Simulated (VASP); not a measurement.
# Zr3SiO8 (P-4m2) in VASP: further runs

Runs on Zr3SiO8. Level: PBE. Tasks: relaxation of cell and atoms, single point.

Program: VASP 6.6.1. These are calculated values, not measurements. Logs are shortened: lines on timing, memory, paths and dates and some standing lists are left out, and cuts for length are marked.

## 1. The cell of the first run

The structure is tetragonal, space group P-4m2 (No. 115). The conventional cell has a = 6.112 Å, b = 6.112 Å, c = 8.722 Å, α = 90.00°, β = 90.00°, γ = 90.00°. Within 2.6 Å of Zr (site symmetry 2mm) lie 4 O at 1.94 to 1.98 Å. Zr (site symmetry -4m2) has 4 O at 1.96 Å within 2.6 Å. Within 2.2 Å of Si (site symmetry -4m2) lie 4 O at 1.64 Å. O (site symmetry m) has 1 Si at 1.64 Å and 1 Zr at 1.98 Å within 2.2 Å. Within 2.6 Å of O (site symmetry m) lie 2 Zr at 1.94 to 1.96 Å.

## 2. Relaxation of cell and atoms, PBE

Contents of INCAR:

```
SYSTEM = Zr3SiO8
PREC     = Accurate       ! precision mode
ENCUT    = 600            ! plane-wave cutoff, eV
EDIFF    = 1E-6           ! SCF threshold, eV
ISMEAR   = 0              ! smearing method
SIGMA    = 0.02           ! smearing width, eV
LREAL    = .FALSE.        ! projectors in reciprocal space
LASPH    = .TRUE.         ! aspherical terms in the spheres
NELM     = 100            ! most SCF steps
ALGO     = Normal         ! electronic algorithm
ISIF     = 3              ! what is computed and relaxed
LWAVE    = .FALSE.        ! write WAVECAR
LCHARG   = .FALSE.        ! write CHGCAR
GGA      = PE             ! functional
IBRION   = 2              ! ionic algorithm
NSW      = 100            ! ionic steps
EDIFFG   = -0.01          ! ionic threshold
```

Contents of KPOINTS:

```
Automatic mesh
0
G
  4 4 4
  0 0 0
```

Contents of POSCAR:

```
Zr3SiO8
1.0
    6.1121757038      0.0000000000      0.0000000000
    0.0000000000      6.1121757038      0.0000000000
    0.0000000000      0.0000000000      8.7218841997
Zr Si O
3 1 8
Direct
    0.5000000000      0.0000000000      0.2779130541
    0.0000000000      0.5000000000      0.7220869459
    0.5000000000      0.5000000000      0.0000000000
    0.0000000000      0.0000000000      0.5000000000
    0.0000000000      0.7765882284      0.6047080052
    0.5000000000      0.2479462073      0.1382053842
    0.0000000000      0.2234117716      0.6047080052
    0.5000000000      0.7520537927      0.1382053842
    0.2234117716      0.0000000000      0.3952919948
    0.7520537927      0.5000000000      0.8617946158
    0.7765882284      0.0000000000      0.3952919948
    0.2479462073      0.5000000000      0.8617946158
```

Potentials or basis: VASP PAW PBE potentials, release 64 (Zr_sv, Si, O).

Command:

```bash
cat potpaw_PBE.64/Zr_sv/POTCAR potpaw_PBE.64/Si/POTCAR potpaw_PBE.64/O/POTCAR > POTCAR
mpirun -np 1 vasp_std > vasp.out
```

OUTCAR:

```text
SYSTEM = Zr3SiO8
   PREC = Accurate
   ENCUT = 600
   EDIFF = 1E-6
   ISMEAR = 0
   LREAL = .FALSE.
   LASPH = .TRUE.
   NELM = 100
   ISIF = 3
   GGA = PE
   IBRION = 2
   NSW = 100
   EDIFFG = -0.01

 ion  position               nearest neighbor table
   1  0.500  0.000  0.278-   6 1.94   8 1.94   9 1.98  11 1.98
   2  0.000  0.500  0.722-  12 1.94  10 1.94   5 1.98   7 1.98
   3  0.500  0.500  0.000-   8 1.96  10 1.96   6 1.96  12 1.96
   4  0.000  0.000  0.500-   5 1.64   7 1.64   9 1.64  11 1.64
   5  0.000  0.777  0.605-   4 1.64   2 1.98
   6  0.500  0.248  0.138-   1 1.94   3 1.96
   7  0.000  0.223  0.605-   4 1.64   2 1.98
   8  0.500  0.752  0.138-   1 1.94   3 1.96
   9  0.223  0.000  0.395-   4 1.64   1 1.98
  10  0.752  0.500  0.862-   2 1.94   3 1.96
  11  0.777  0.000  0.395-   4 1.64   1 1.98
  12  0.248  0.500  0.862-   2 1.94   3 1.96

  LATTYP: Found a simple tetragonal cell.
 ALAT       =     6.1121757038
 C/A-ratio  =     1.4269688279

  Lattice vectors:

 A1 = (   6.1121757038,   0.0000000000,   0.0000000000)
 A2 = (   0.0000000000,   6.1121757038,   0.0000000000)
 A3 = (   0.0000000000,   0.0000000000,   8.7218841997)

Analysis of symmetry for initial positions (statically):
=====================================================================
 Subroutine PRICEL returns:
 Original cell was already a primitive cell.

 Routine SETGRP: Setting up the symmetry group for a
 simple tetragonal supercell.

 Subroutine GETGRP returns: Found  8 space group operations
 (whereof  8 operations were pure point group operations)
 out of a pool of 16 trial point group operations.

The static configuration has the point symmetry D_2d.

Analysis of symmetry for dynamics (positions and initial velocities):
=====================================================================
 Subroutine PRICEL returns:
 Original cell was already a primitive cell.

 Routine SETGRP: Setting up the symmetry group for a
 simple tetragonal supercell.

 Subroutine GETGRP returns: Found  8 space group operations
 (whereof  8 operations were pure point group operations)
 out of a pool of 16 trial point group operations.

The dynamic configuration has the point symmetry D_2d.

 Subroutine INISYM returns: Found  8 space group operations
 (whereof  8 operations are pure point group operations),
 and found     1 'primitive' translations

----------------------------------------------------------------------------------------

[... 94 lines left out ...]
   NGXF,Y,Z  is equivalent  to a cutoff of  27.20, 27.20, 26.69 a.u.
 SYSTEM =  Zr3SiO8
   PREC   = accura    normal or accurate (medium, high low for compatibility)
   ISTART =      0    job   : 0-new  1-cont  2-samecut
   ICHARG =      2    charge: 1-file 2-atom 10-const
   ISPIN  =      1    spin polarized calculation?
   LNONCOLLINEAR =      F non collinear calculations
   LSORBIT =      F    spin-orbit coupling
   LASPH  =      T    aspherical Exc in radial PAW
   ENCUT  =  600.0 eV  44.10 Ry    6.64 a.u.  12.21 12.21 17.42*2*pi/ulx,y,z
   NELM   =    100;   NELMIN=  2; NELMDL= -5     # of ELM steps
   EDIFF  = 0.1E-05   stopping-criterion for ELM
   LREAL  =      F    real-space projection
   EDIFFG = -.1E-01   stopping-criterion for IOM
   NSW    =    100    number of steps for IOM
   IBRION =      2    ionic relax: 0-MD 1-quasi-New 2-CG
   NFREE  =      1    steps in history (QN), initial steepest desc. (CG)
   ISIF   =      3    stress and relaxation
   ISYM   =      2    0-nonsym 1-usesym 2-fastsym
   POTIM  = 0.5000    time-step for ionic-motion
   TEBEG  =    0.0;   TEEND  =   0.0 temperature during run
   PSTRESS=    0.0 pullay stress
   NELECT =      88.0000    total number of electrons
   NUPDOWN=      -1.0000    fix difference up-down
   EMIN   =  10.00;   EMAX   =-10.00  energy-range for DOS
   EFERMI =   0.00;   METHOD = LEGACY
   ISMEAR =     0;   SIGMA  =   0.02  broadening in eV -4-tet -1-fermi 0-gaus
   EFERMI_NEDOS =   21; number of points for ismear=-14 and -15
   IALGO  =     38    algorithm
   IMIX   =      4    mixing-type and parameters
     AMIX     =   0.40;   BMIX     =  1.00
     AMIX_MAG =   1.60;   BMIX_MAG =  1.00
  volume/ion in A,a.u.               =      27.15       183.24
  Fermi-wavevector in a.u.,A,eV,Ry     =   1.058202  1.999711 15.235675  1.119791
  Thomas-Fermi vector in A             =   2.193502
   LORBIT       =      0    0 simple, 1 ext, 2 COOP (PROOUT), +10 PAW based schemes
   GGA     = PE    functional components
   LHFCALC =     F    Hartree Fock is set to
   AEXX    =    0.0000 exact exchange contribution
   IVDW    =     0    specifies the selected vdW correction
   LEPSILON=     F    determine dielectric tensor
   LRPA    =     F    only Hartree local field effects (RPA)
 conjugate gradient relaxation of ions
 non-spin polarized calculation
 Gauss-broadening in eV      SIGMA  =   0.02
  energy-cutoff  :      600.00
  volume of cell :      325.84
 maximum number of plane-waves:     10900
 NGX is ok and might be reduce to    50
   NGX = 25   NGY = 25   NGZ = 35

--------------------------------------- Ionic step        1  -------------------------------------------

 number of electron      87.9999992 magnetization

 Free energy of the ion-electron system (eV)
  ---------------------------------------------------
  ext. energy  EPLUGINS =         0.00000000
  ---------------------------------------------------
  free energy    TOTEN  =      -107.99558312 eV

  energy without entropy =     -107.99558312  energy(sigma->0) =     -107.99558312

------------------------ aborting loop because EDIFF is reached ----------------------------------------

  FORCE on cell =-STRESS in cart. coord.  units (eV):
  Direction    XX          YY          ZZ          XY          YZ          ZX
  --------------------------------------------------------------------------------------
  -------------------------------------------------------------------------------------
  Total        0.3084961      0.3084961      0.4780271      0.0000000      0.0000000      0.0000000
  in kB        1.5169047      1.5169047      2.3505046      0.0000000      0.0000000      0.0000000
  external PRESSURE =       1.7947714 kB  Pullay stress =       0.0000000 kB
[... 217 lines left out ...]
--------------------------------------- Ionic step        6  -------------------------------------------

 number of electron      87.9999991 magnetization

 Free energy of the ion-electron system (eV)
  ---------------------------------------------------
  ext. energy  EPLUGINS =         0.00000000
  ---------------------------------------------------
  free energy    TOTEN  =      -107.99609775 eV

  energy without entropy =     -107.99609775  energy(sigma->0) =     -107.99609775

 E-fermi :  -1.7023     XC(G=0):  -6.3367

 val. band max:       -1.9477856360   @ k =   0.0000   0.0000   0.0000
 cond. band min:       2.5814113106   @ k =   0.0000   0.0000   0.0000
 fundamental gap:      4.5291969466
 Fermi energy:        -1.7023109407

 k-point     1 :       0.0000    0.0000    0.0000
  band No.  band energies     occupation
      1     -48.7439      2.00000
      2     -48.7436      2.00000
      3     -48.6192      2.00000
      4     -27.2230      2.00000
      5     -27.2230      2.00000
      6     -27.1995      2.00000
[... 1018 lines left out ...]
  FREE ENERGIE OF THE ION-ELECTRON SYSTEM (eV)
  ---------------------------------------------------
  free  energy   TOTEN  =      -107.9960977542 eV

  energy  without entropy=     -107.9960977542  energy(sigma->0) =     -107.99609775

 reached required accuracy - stopping structural energy minimisation
```

OSZICAR:

```text
N       E                     dE             d eps       ncg     rms          rms(c)
DAV:   1     0.952624764871E+03    0.95262E+03   -0.47358E+04  1968   0.169E+03
DAV:   2    -0.332508777047E+02   -0.98588E+03   -0.96930E+03  2664   0.425E+02
DAV:   3    -0.125749696117E+03   -0.92499E+02   -0.92307E+02  2260   0.131E+02
[... 45 lines left out ...]
       N       E                     dE             d eps       ncg     rms          rms(c)
DAV:   1    -0.107996117010E+03   -0.49984E-04   -0.44886E-03  1936   0.399E-01    0.439E-02
DAV:   2    -0.107996106088E+03    0.10922E-04   -0.11124E-04  2564   0.537E-02    0.238E-02
DAV:   3    -0.107996097902E+03    0.81860E-05   -0.14783E-05  2392   0.224E-02    0.700E-03
DAV:   4    -0.107996097754E+03    0.14783E-06   -0.17696E-06  1640   0.784E-03
   6 F= -.10799610E+03 E0= -.10799610E+03  d E =-.306686E-04
```

Run time: 12 min. Hardware: 1 thread of Intel Xeon 6975P-C (Granite Rapids), shared host; peak memory 0.65 GiB.

Results:

```yaml
Free_energy: -107.9961 eV
Relaxed_volume: 27.21 Å³/atom
Relaxed_cell: a = 6.114 Å, b = 6.114 Å, c = 8.735 Å, α = 90.00°, β = 90.00°, γ = 90.00°
Space_group_after_relaxing_to_0.1_Å: P-4m2 (No. 115)
Energy_gained_by_relaxing: 0.0 meV/atom
Ionic_steps: 6
Pressure_after_relaxing: 0.0 GPa
Largest_force_after_relaxing: 0.009 eV/Å
Band_gap_on_the_k_mesh: 4.53 eV
```

Forces on the atoms (eV/Å):
```
Zr   0.000  0.000  0.001
Zr   0.000  0.000 -0.001
Zr   0.000  0.000  0.000
Si   0.000  0.000  0.000
O    0.000 -0.004  0.002
O    0.000  0.007 -0.005
O    0.000  0.004  0.002
O    0.000 -0.007 -0.005
O    0.004  0.000 -0.002
O   -0.007  0.000  0.005
O   -0.004  0.000 -0.002
O    0.007  0.000  0.005
```

Step by step:
```csv
step,energy change (eV),largest force (eV/Å),pressure (GPa),volume (Å³)
1,0.0000,0.0306,0.18,325.84
2,0.0001,0.0291,-0.22,327.27
3,-0.0004,0.0125,-0.01,326.52
4,-0.0005,0.0158,0.00,326.50
5,-0.0005,0.0161,-0.01,326.50
6,-0.0005,0.0085,0.00,326.48
```

Final structure:
```
CELL_PARAMETERS angstrom
6.11363 0.00000 0.00000
0.00000 6.11363 0.00000
0.00000 0.00000 8.73486
ATOMIC_POSITIONS crystal
Zr 0.50000 0.00000 0.27805
Zr 0.00000 0.50000 0.72195
Zr 0.50000 0.50000 0.00000
Si 0.00000 0.00000 0.50000
O 0.00000 0.77671 0.60468
O 0.50000 0.24784 0.13823
O 0.00000 0.22329 0.60468
O 0.50000 0.75216 0.13823
O 0.22329 0.00000 0.39532
O 0.75216 0.50000 0.86177
O 0.77671 0.00000 0.39532
O 0.24784 0.50000 0.86177
```

(Part 1 of 2 ends here.)
